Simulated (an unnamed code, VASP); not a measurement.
SnTe3: VASP beside the unnamed code

```xyz
8
Lattice="0.0000 6.4542 6.4542 6.4542 0.0000 6.4542 6.4542 6.4542 0.0000" Properties=species:S:1:pos:R:3 pbc="T T T"
Sn    6.4542    6.4542    6.4542
Sn    9.6814    9.6814    9.6814
Te    8.0678    8.0678    8.0678
Te    4.8407    4.8407    8.0678
Te    4.8407    8.0678    4.8407
Te    8.0678    4.8407    4.8407
Te    3.2271    3.2271    3.2271
Te    0.0000    0.0000    0.0000
```

Alike in both runs: functional PBE; k mesh 6 × 6 × 6; occupations gaussian, width 0.1 eV; no spin polarisation.

The unnamed code relaxed the structure, and its values are those at the end. VASP's run is a single point on that final structure, the one shown.

|  | VASP | unnamed code |
| --- | --- | --- |
| version | VASP 6.6.1 | unnamed code |
| potentials or method | VASP PAW PBE potentials, release 64 (Sn_d, Te) | scalar-relativistic, plane waves, PAW |
| plane-wave cutoff (eV) | 520 | 420 |
| valence electrons in the cell | 64 | 124 |

```csv
,VASP,unnamed code,unnamed code less VASP
gap on the k mesh at the Fermi level (eV),none,none,-
pressure (GPa),0.0,0.0,+0.01
```

A gap of «none» marks a metal or a gap that the smearing closes. VASP's potentials hold 64 valence electrons a cell and the unnamed code's 124, so a difference there can come from the potentials and not from the codes.

Neither program's run includes spin-orbit coupling.

Run times:

- unnamed code: 258 s of wall time on 1 thread of an Intel Xeon at 2.7 GHz, started by `dft run input.yaml --threads 1 --pin off --max-ram 2560MiB --backend cpu --events-out ev --progress --plain --runs-dir out`.

Each time is that of a single run on a host shared with other jobs, which can slow it. The unnamed code's time covers its whole relaxation, of 4 steps. The unnamed code was a development build. These times show the scale of the cost.
